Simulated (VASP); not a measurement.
# W (Pm-3n) in VASP: notebook

W is run at these levels: LDA; tasks: relaxation of cell and atoms.

Program: VASP 6.6.1. These are calculated values, not measurements. Logs are shortened: lines on timing, memory, paths and dates and some standing lists are left out, and cuts for length are marked.

## (1) The cell of the first run

Symmetry: Pm-3n, No. 223, cubic system. Conventional cell: a = 5.001 Å, b = 5.001 Å, c = 5.001 Å, α = 90.00°, β = 90.00°, γ = 90.00°. W (site symmetry -4m2) has 14 W at 2.50 to 3.06 Å within 3.3 Å. Within 3.7 Å of W (site symmetry m-3) lie 12 W at 2.80 Å.

## (2) Relaxation of cell and atoms, LDA

INCAR reads:

```
PREC = Accurate
ENCUT = 500
EDIFF = 1E-7
ISMEAR = 0
SIGMA = 0.1
LREAL = F
LASPH = T
NELM = 120
ALGO = Normal
ISIF = 3
LWAVE = F
LCHARG = F
IBRION = 2
NSW = 100
EDIFFG = -0.002
GGA_COMPAT = F
NELMIN = 4
```

KPOINTS reads:

```
Automatic mesh
0
Gamma
  6 6 6
```

POSCAR reads:

```
W
1.0
    5.0006833595      0.0000000000      0.0000000000
    0.0000000000      5.0006833595      0.0000000000
    0.0000000000      0.0000000000      5.0006833595
W
8
Direct
    0.2500000000      0.0000000000      0.5000000000
    0.7500000000      0.0000000000      0.5000000000
    0.0000000000      0.5000000000      0.2500000000
    0.0000000000      0.5000000000      0.7500000000
    0.5000000000      0.7500000000      0.0000000000
    0.5000000000      0.2500000000      0.0000000000
    0.0000000000      0.0000000000      0.0000000000
    0.5000000000      0.5000000000      0.5000000000
```

Potentials or basis: VASP PAW LDA potentials, release 64 (W_sv).

Run with:

```console
cat potpaw_LDA.64/W_sv/POTCAR > POTCAR
mpirun -np 1 vasp_std > vasp.out
```

OUTCAR:

```text
PREC = Accurate
   ENCUT = 500
   EDIFF = 1E-7
   ISMEAR = 0
   LREAL = F
   LASPH = T
   NELM = 120
   ISIF = 3
   IBRION = 2
   NSW = 100
   EDIFFG = -0.002
   NELMIN = 4

 ion  position               nearest neighbor table
   1  0.250  0.000  0.500-   2 2.50   2 2.50   8 2.80   7 2.80   8 2.80   7 2.80   4 3.06   5 3.06
                             6 3.06   5 3.06   3 3.06   4 3.06   6 3.06   3 3.06
   2  0.750  0.000  0.500-   1 2.50   1 2.50   8 2.80   7 2.80   8 2.80   7 2.80   4 3.06   5 3.06
                             6 3.06   5 3.06   3 3.06   4 3.06   6 3.06   3 3.06
   3  0.000  0.500  0.250-   4 2.50   4 2.50   8 2.80   7 2.80   7 2.80   8 2.80   1 3.06   5 3.06
                             1 3.06   2 3.06   6 3.06   5 3.06   6 3.06   2 3.06
   4  0.000  0.500  0.750-   3 2.50   3 2.50   8 2.80   7 2.80   7 2.80   8 2.80   1 3.06   5 3.06
                             1 3.06   2 3.06   6 3.06   5 3.06   6 3.06   2 3.06
   5  0.500  0.750  0.000-   6 2.50   6 2.50   8 2.80   8 2.80   7 2.80   7 2.80   3 3.06   1 3.06
                             2 3.06   4 3.06   1 3.06   3 3.06   4 3.06   2 3.06
   6  0.500  0.250  0.000-   5 2.50   5 2.50   8 2.80   8 2.80   7 2.80   7 2.80   3 3.06   1 3.06
                             2 3.06   4 3.06   1 3.06   3 3.06   4 3.06   2 3.06
   7  0.000  0.000  0.000-   1 2.80   2 2.80   3 2.80   4 2.80   5 2.80   6 2.80   1 2.80   2 2.80
                             3 2.80   4 2.80   5 2.80   6 2.80
   8  0.500  0.500  0.500-   1 2.80   2 2.80   3 2.80   4 2.80   5 2.80   6 2.80   5 2.80   6 2.80
                             1 2.80   2 2.80   3 2.80   4 2.80

  LATTYP: Found a simple cubic cell.
 ALAT       =     5.0006833595

  Lattice vectors:

 A1 = (   5.0006833595,   0.0000000000,   0.0000000000)
 A2 = (   0.0000000000,   5.0006833595,   0.0000000000)
 A3 = (   0.0000000000,   0.0000000000,   5.0006833595)

Analysis of symmetry for initial positions (statically):
=====================================================================
 Subroutine PRICEL returns:
 Original cell was already a primitive cell.

 Routine SETGRP: Setting up the symmetry group for a
 simple cubic supercell.

 Subroutine GETGRP returns: Found 48 space group operations
 (whereof 24 operations were pure point group operations)
 out of a pool of 48 trial point group operations.

The static configuration has the point symmetry T_h .
 The point group associated with its full space group is O_h .

Analysis of symmetry for dynamics (positions and initial velocities):
=====================================================================
 Subroutine PRICEL returns:
 Original cell was already a primitive cell.

 Routine SETGRP: Setting up the symmetry group for a
 simple cubic supercell.

 Subroutine GETGRP returns: Found 48 space group operations
 (whereof 24 operations were pure point group operations)
 out of a pool of 48 trial point group operations.

The dynamic configuration has the point symmetry T_h .
 The point group associated with its full space group is O_h .

 Subroutine INISYM returns: Found 48 space group operations
 (whereof 24 operations are pure point group operations),
 and found     1 'primitive' translations

----------------------------------------------------------------------------------------

                                     Primitive cell

  volume of cell :     125.0513

  direct lattice vectors                    reciprocal lattice vectors
     5.000683359  0.000000000  0.000000000     0.199972669  0.000000000  0.000000000
     0.000000000  5.000683359  0.000000000     0.000000000  0.199972669  0.000000000
     0.000000000  0.000000000  5.000683359     0.000000000  0.000000000  0.199972669

  length of vectors
     5.000683359  5.000683359  5.000683359     0.199972669  0.199972669  0.199972669

  position of ions in fractional coordinates (direct lattice)
     0.250000000  0.000000000  0.500000000
     0.750000000  0.000000000  0.500000000
     0.000000000  0.500000000  0.250000000
     0.000000000  0.500000000  0.750000000
     0.500000000  0.750000000  0.000000000
     0.500000000  0.250000000  0.000000000
     0.000000000  0.000000000  0.000000000
     0.500000000  0.500000000  0.500000000

  ion indices of the primitive-cell ions
   primitive index   ion index
                 1           1
                 2           2
                 3           3
                 4           4
                 5           5
                 6           6
                 7           7
                 8           8

----------------------------------------------------------------------------------------

 KPOINTS: Automatic mesh

Automatic generation of k-mesh.
 Grid dimensions read from file:
 generate k-points for:    6    6    6

 Generating k-lattice:

  Cartesian coordinates                     Fractional coordinates (reciprocal lattice)
     0.033328778  0.000000000  0.000000000     0.166666667  0.000000000  0.000000000
     0.000000000  0.033328778  0.000000000     0.000000000  0.166666667  0.000000000
     0.000000000  0.000000000  0.033328778     0.000000000  0.000000000  0.166666667

  Length of vectors
     0.033328778  0.033328778  0.033328778

  Shift w.r.t. Gamma in fractional coordinates (k-lattice)
     0.000000000  0.000000000  0.000000000

 Subroutine IBZKPT returns following result:
 ===========================================

 Found     20 irreducible k-points:

 Following reciprocal coordinates:
            Coordinates               Weight
  0.000000  0.000000  0.000000      1.000000
  0.166667  0.000000  0.000000      6.000000
  0.333333  0.000000  0.000000      6.000000
  0.500000  0.000000  0.000000      3.000000
  0.166667  0.166667  0.000000     12.000000
  0.333333  0.166667  0.000000     24.000000
[... 12 lines left out ...]
  0.500000  0.500000  0.333333      6.000000
  0.500000  0.500000  0.500000      1.000000
   k-points           NKPTS =     20   k-points in BZ     NKDIM =     20   number of bands    NBANDS=     67
   number of dos      NEDOS =    301   number of ions     NIONS =      8
   total plane-waves  NPLWV =  46656
   dimension x,y,z NGX =    36 NGY =   36 NGZ =   36
   dimension x,y,z NGXF=    72 NGYF=   72 NGZF=   72
   ions per type =               8
   NGX,Y,Z   is equivalent  to a cutoff of  11.97, 11.97, 11.97 a.u.
   NGXF,Y,Z  is equivalent  to a cutoff of  23.94, 23.94, 23.94 a.u.
 SYSTEM =  unknown system
   PREC   = accura    normal or accurate (medium, high low for compatibility)
   ISTART =      0    job   : 0-new  1-cont  2-samecut
   ICHARG =      2    charge: 1-file 2-atom 10-const
   ISPIN  =      1    spin polarized calculation?
   LNONCOLLINEAR =      F non collinear calculations
   LSORBIT =      F    spin-orbit coupling
   LASPH  =      T    aspherical Exc in radial PAW
   ENCUT  =  500.0 eV  36.75 Ry    6.06 a.u.   9.12  9.12  9.12*2*pi/ulx,y,z
   NELM   =    120;   NELMIN=  4; NELMDL= -5     # of ELM steps
   EDIFF  = 0.1E-06   stopping-criterion for ELM
   LREAL  =      F    real-space projection
   EDIFFG = -.2E-02   stopping-criterion for IOM
   NSW    =    100    number of steps for IOM
   IBRION =      2    ionic relax: 0-MD 1-quasi-New 2-CG
   NFREE  =      1    steps in history (QN), initial steepest desc. (CG)
   ISIF   =      3    stress and relaxation
   ISYM   =      2    0-nonsym 1-usesym 2-fastsym
   POTIM  = 0.5000    time-step for ionic-motion
   TEBEG  =    0.0;   TEEND  =   0.0 temperature during run
   PSTRESS=    0.0 pullay stress
   NELECT =     112.0000    total number of electrons
   NUPDOWN=      -1.0000    fix difference up-down
   EMIN   =  10.00;   EMAX   =-10.00  energy-range for DOS
   EFERMI =   0.00;   METHOD = LEGACY
   ISMEAR =     0;   SIGMA  =   0.10  broadening in eV -4-tet -1-fermi 0-gaus
   EFERMI_NEDOS =   21; number of points for ismear=-14 and -15
   IALGO  =     38    algorithm
   IMIX   =      4    mixing-type and parameters
     AMIX     =   0.40;   BMIX     =  1.00
     AMIX_MAG =   1.60;   BMIX_MAG =  1.00
  volume/ion in A,a.u.               =      15.63       105.49
  Fermi-wavevector in a.u.,A,eV,Ry     =   1.578041  2.982064 33.881389  2.490212
  Thomas-Fermi vector in A             =   2.678631
   LORBIT       =      0    0 simple, 1 ext, 2 COOP (PROOUT), +10 PAW based schemes
   GGA     = CA    functional components
   LHFCALC =     F    Hartree Fock is set to
   AEXX    =    0.0000 exact exchange contribution
   IVDW    =     0    specifies the selected vdW correction
   LEPSILON=     F    determine dielectric tensor
   LRPA    =     F    only Hartree local field effects (RPA)
 conjugate gradient relaxation of ions
 non-spin polarized calculation
 Gauss-broadening in eV      SIGMA  =   0.10
  energy-cutoff  :      500.00
  volume of cell :      125.05
 maximum number of plane-waves:      3191
   NGX = 19   NGY = 19   NGZ = 19

--------------------------------------- Ionic step        1  -------------------------------------------

 number of electron     112.0000021 magnetization

 Free energy of the ion-electron system (eV)
  ---------------------------------------------------
  ext. energy  EPLUGINS =         0.00000000
  ---------------------------------------------------
  free energy    TOTEN  =      -112.02174468 eV

  energy without entropy =     -112.00836341  energy(sigma->0) =     -112.01505404

------------------------ aborting loop because EDIFF is reached ----------------------------------------

  FORCE on cell =-STRESS in cart. coord.  units (eV):
  Direction    XX          YY          ZZ          XY          YZ          ZX
  --------------------------------------------------------------------------------------
  -------------------------------------------------------------------------------------
  Total        1.9251121      1.9251121      1.9251121     -0.0000000      0.0000000     -0.0000000
  in kB       24.6648538     24.6648538     24.6648538     -0.0000000      0.0000000     -0.0000000
  external PRESSURE =      24.6648538 kB  Pullay stress =       0.0000000 kB

 VOLUME and BASIS-vectors are now :
 -----------------------------------------------------------------------------
  energy-cutoff  :      500.00
  volume of cell :      125.05
      direct lattice vectors                 reciprocal lattice vectors
     5.000683359  0.000000000  0.000000000     0.199972669  0.000000000  0.000000000
     0.000000000  5.000683359  0.000000000     0.000000000  0.199972669  0.000000000
     0.000000000  0.000000000  5.000683359     0.000000000  0.000000000  0.199972669
[... 85 lines left out ...]
 POSITION                                       TOTAL-FORCE (eV/Angst)
 -----------------------------------------------------------------------------------
      1.25330      0.00000      2.50660         0.000000      0.000000     -0.000000
      3.75990      0.00000      2.50660        -0.000000     -0.000000      0.000000
     -0.00000      2.50660      1.25330         0.000000     -0.000000     -0.000000
     -0.00000      2.50660      3.75990        -0.000000      0.000000     -0.000000
      2.50660      3.75990     -0.00000        -0.000000      0.000000      0.000000
      2.50660      1.25330     -0.00000        -0.000000      0.000000     -0.000000
      0.00000      0.00000      0.00000         0.000000      0.000000     -0.000000
      2.50660      2.50660      2.50660         0.000000      0.000000     -0.000000
 -----------------------------------------------------------------------------------
    total drift:                                0.000000      0.000000     -0.000000

  FREE ENERGIE OF THE ION-ELECTRON SYSTEM (eV)
  ---------------------------------------------------
  free  energy   TOTEN  =      -112.0288615803 eV

  energy  without entropy=     -112.0152771389  energy(sigma->0) =     -112.02206936

--------------------------------------- Ionic step        4  -------------------------------------------

 number of electron     111.9999996 magnetization

 Free energy of the ion-electron system (eV)
  ---------------------------------------------------
  ext. energy  EPLUGINS =         0.00000000
  ---------------------------------------------------
  free energy    TOTEN  =      -112.02886241 eV

  energy without entropy =     -112.01528126  energy(sigma->0) =     -112.02207183

 E-fermi :  11.1971     XC(G=0): -13.8529

 val. band max:       11.1798355744   @ k =   0.3333   0.3333   0.0000
 cond. band min:      11.2011392669   @ k =   0.5000   0.5000   0.3333
 fundamental gap:      0.0213036924
 Fermi energy:        11.1971226076

 k-point     1 :       0.0000    0.0000    0.0000
  band No.  band energies     occupation
      1     -62.3900      2.00000
      2     -62.3348      2.00000
      3     -62.3348      2.00000
      4     -62.1740      2.00000
      5     -62.1740      2.00000
      6     -62.1740      2.00000
[... 1411 lines left out ...]
 POSITION                                       TOTAL-FORCE (eV/Angst)
 -----------------------------------------------------------------------------------
      1.25324      0.00000      2.50648        -0.000000     -0.000000     -0.000000
      3.75971      0.00000      2.50648         0.000000      0.000000     -0.000000
     -0.00000      2.50648      1.25324         0.000000     -0.000000     -0.000000
     -0.00000      2.50648      3.75971        -0.000000     -0.000000      0.000000
      2.50648      3.75971     -0.00000         0.000000      0.000000      0.000000
      2.50648      1.25324     -0.00000        -0.000000     -0.000000     -0.000000
      0.00000      0.00000      0.00000         0.000000      0.000000      0.000000
      2.50648      2.50648      2.50648         0.000000      0.000000      0.000000
 -----------------------------------------------------------------------------------
    total drift:                                0.000000      0.000000     -0.000000

  FREE ENERGIE OF THE ION-ELECTRON SYSTEM (eV)
  ---------------------------------------------------
  free  energy   TOTEN  =      -112.0288624079 eV

  energy  without entropy=     -112.0152812566  energy(sigma->0) =     -112.02207183

 reached required accuracy - stopping structural energy minimisation
```

Wall time 7.6 min (1 thread of Oxide Virtual Turin-like, shared host); peak memory 0.21 GiB.

Results:

* Free energy: -112.0289 eV
* Relaxed volume: 15.75 Å³/atom
* Relaxed cell: a = 5.013 Å, b = 5.013 Å, c = 5.013 Å, α = 90.00°, β = 90.00°, γ = 90.00°
* Space group after relaxing (to 0.1 Å): Pm-3n (No. 223)
* Energy gained by relaxing: 0.9 meV/atom
* Ionic steps: 4
* Pressure after relaxing: 0.0 GPa
* Band gap on the k mesh: zero (bands 56 and 57 overlap by 0.89 eV)

The path:
| step | energy change (eV) | largest force (eV/Å) | pressure (GPa) | volume (Å³) |
| --- | --- | --- | --- | --- |
| 1 | 0.0000 | 0.0000 | 2.47 | 125.05 |
| 2 | 0.0867 | 0.0000 | -8.45 | 129.46 |
| 3 | -0.0071 | 0.0000 | -0.04 | 125.99 |
| 4 | -0.0071 | 0.0000 | 0.01 | 125.97 |

Final structure:
```
W
1.0
     5.01295    0.00000    0.00000
     0.00000    5.01295    0.00000
     0.00000    0.00000    5.01295
W
8
Cartesian
  1.2532 0.0000 2.5065
  3.7597 0.0000 2.5065
  0.0000 2.5065 1.2532
  0.0000 2.5065 3.7597
  2.5065 3.7597 0.0000
  2.5065 1.2532 0.0000
  0.0000 0.0000 0.0000
  2.5065 2.5065 2.5065
```

Levels at points of the mesh, in eV from the Fermi level:
| k point | band 52 | band 53 | band 54 | band 55 | band 56 | band 57 | band 58 | band 59 | band 60 | band 61 |
| --- | --- | --- | --- | --- | --- | --- | --- | --- | --- | --- |
| (0.00, 0.00, 0.00) | -1.97 | -1.57 | -1.57 | -0.54 | -0.54 | -0.54 | 1.61 | 1.61 | 1.61 | 1.67 |
| (0.50, 0.00, 0.00) | -1.26 | -1.17 | -1.17 | -0.91 | -0.91 | 0.51 | 0.51 | 0.81 | 0.81 | 1.13 |
| (0.50, 0.50, 0.00) | -1.66 | -1.35 | -1.03 | -1.03 | 0.27 | 0.27 | 0.30 | 0.56 | 1.05 | 1.10 |
| (0.50, 0.50, 0.50) | -1.35 | -1.35 | -1.35 | -1.35 | -1.35 | 1.33 | 1.33 | 1.33 | 1.33 | 1.33 |

Caveat: spin-orbit coupling is left out, which moves the levels of the heavy elements.

[end of part 1 of 2]

The gap in the log of VASP goes by the Fermi energy; the results here count the filled bands.